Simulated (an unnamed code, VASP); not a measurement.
## Mo: VASP beside the unnamed code

```
Mo
1.0
     2.67612    0.00000    0.00000
    -1.33806    2.31759    0.00000
     0.00000    0.00000    9.45587
Mo
4
Direct
  0.00000 0.00000 0.00000
  0.00000 0.00000 0.50000
  0.33333 0.66667 0.25000
  0.66667 0.33333 0.75000
```

Alike in both runs: task single point; functional r2SCAN; k mesh 15 × 15 × 4; occupations fermi-dirac, width 0.1 eV; no spin polarisation.

|  | VASP | unnamed code |
| --- | --- | --- |
| version | VASP 6.6.1 | unnamed code |
| potentials or method | VASP PAW PBE potentials, release 64 (Mo_sv) | plane waves (500 eV) with PAW, scalar-relativistic |
| plane-wave cutoff (eV) | 520 | 500 |
| valence electrons in the cell | 56 | 56 |

VASP gave:

| Property | Result |
| --- | --- |
| pressure (GPa) | 25.9 |
| traceless stress, the component that is largest in VASP (GPa) | -3.93 |

**Question.** What did the unnamed code give for the same quantities?

**Answer.** Pressure (GPa): 24.5; traceless stress, the component that is largest in VASP (GPa): -3.72.

VASP's potentials were made for PBE, not for r2SCAN.

Time and hardware:

|  | VASP | unnamed code |
| --- | --- | --- |
| wall time | not given | 22 s |
| run on | 1 core | 1 thread |
| processor | Intel Xeon 8259CL | Intel Xeon Platinum 8259CL (Skylake/Cascade Lake) |
| launch command | `mpirun -np 1 vasp_std > vasp.out` | `dft run input.yaml --threads 1 --pin off --max-ram 3584MiB --backend cpu --events-out ev --progress --plain --runs-dir out` |

Each run was timed once on a host shared with other jobs, which can slow it. A run may also have computed things that aren't shown. The unnamed code was a development build. These times show the scale of the cost.
